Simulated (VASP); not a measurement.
Wanted: the native input for a VASP 6.6.1 run.

| Quantity | Value |
| --- | --- |
| Task | single point |
| Functional | PBE |
| Potentials or basis | VASP PAW PBE potentials, release 64 (Zr_sv) |
| Cutoff | 520 eV |
| k mesh | 8 × 8 × 11 |
| Occupations | fermi-dirac, width 0.1 eV |
| Spin | no spin polarisation |
| Dipole correction | no |
| Further INCAR settings | ALGO = Normal; EDIFF = 1e-07; NBANDS = 25 |

The structure of Zr lies in POSCAR:

```
Zr
1.0
    5.0470108581      0.0000000000      0.0000000000
   -2.5235054290      4.3708396163      0.0000000000
    0.0000000000      0.0000000000      3.1446161840
Zr
3
Direct
    0.0000000000      1.0000000000      1.0000000000
    0.3333333333      0.6666666667      0.5000000000
    0.6666666667      0.3333333333      0.5000000000
```

This isn't the form of Zr at room conditions, which is hcp.

One way to write it, as run:

INCAR

```
SYSTEM = Zr
PREC = Accurate
ENCUT = 520
EDIFF = 1E-7
ISMEAR = -1
SIGMA = 0.1
LREAL = .False.
LASPH = .True.
NELM = 60
ALGO = Normal
ISIF = 2
LWAVE = .False.
LCHARG = .True.
GGA = PE
LELF = .True.
LVHAR = .True.
NBANDS = 25
```

KPOINTS

```
regular mesh
0
Gamma
  8 8 11
  0 0 0
```

Potentials or basis: VASP PAW PBE potentials, release 64 (Zr_sv).

The run is started by

```console
$ cat potpaw_PBE.64/Zr_sv/POTCAR > POTCAR
$ mpirun -np 1 vasp_std > vasp.out
```

Results of the run:

```yaml
Pressure: 0.0 GPa
Band_gap_on_the_k_mesh: zero (bands 18 and 19 overlap by 0.53 eV)
```

It took 83 s on 1 thread of Intel Xeon 8481C, on a shared host, peak memory 0.23 GiB.
